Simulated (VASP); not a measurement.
Crystal: CdS.

```xyz
4
Lattice="3.8410 0.0000 0.0000 -1.9205 3.3264 0.0000 0.0000 0.0000 6.4453" Properties=species:S:1:pos:R:3 pbc="T T T"
Cd    0.0000    0.0000    0.0000
Cd    0.0000    0.0000    3.2226
S     0.0000    2.2176    1.6113
S     1.9205    1.1088    4.8340
```

Base run:

* Program: VASP 6.6.1
* Functional: PBE
* Potentials or basis: VASP PAW PBE potentials, release 64 (Cd, S)
* Cutoff: 500 eV
* k mesh: 6 × 6 × 4, shifted
* Occupations: gaussian, width 0.01 eV
* Spin: no spin polarisation

Its results: band gap on the k mesh 1.07 eV; pressure 2.2 GPa.

The run is repeated on the same cell with these changes: k mesh from 6 × 6 × 4, shifted to 3 × 3 × 3, through Γ. What comes out?

Band gap on the k mesh 0.59 eV; pressure 2.8 GPa.

Caveats: some runs use coarse meshes; a shifted mesh leaves out Γ, where band edges can lie (at least some runs); semilocal functionals underestimate gaps, and a narrow one can read as zero (at least some runs).

A k mesh can miss the band edges.

Time and hardware: of two timed runs behind this (PBE single point; inputs of 4 atoms), the shorter took 12 s of wall time and the longer 22 s, on one MPI rank of Intel Xeon Platinum 8259CL (Skylake/Cascade Lake). Launch command: `mpirun -np 1 vasp_std > vasp.out`. The hosts were shared with other jobs.
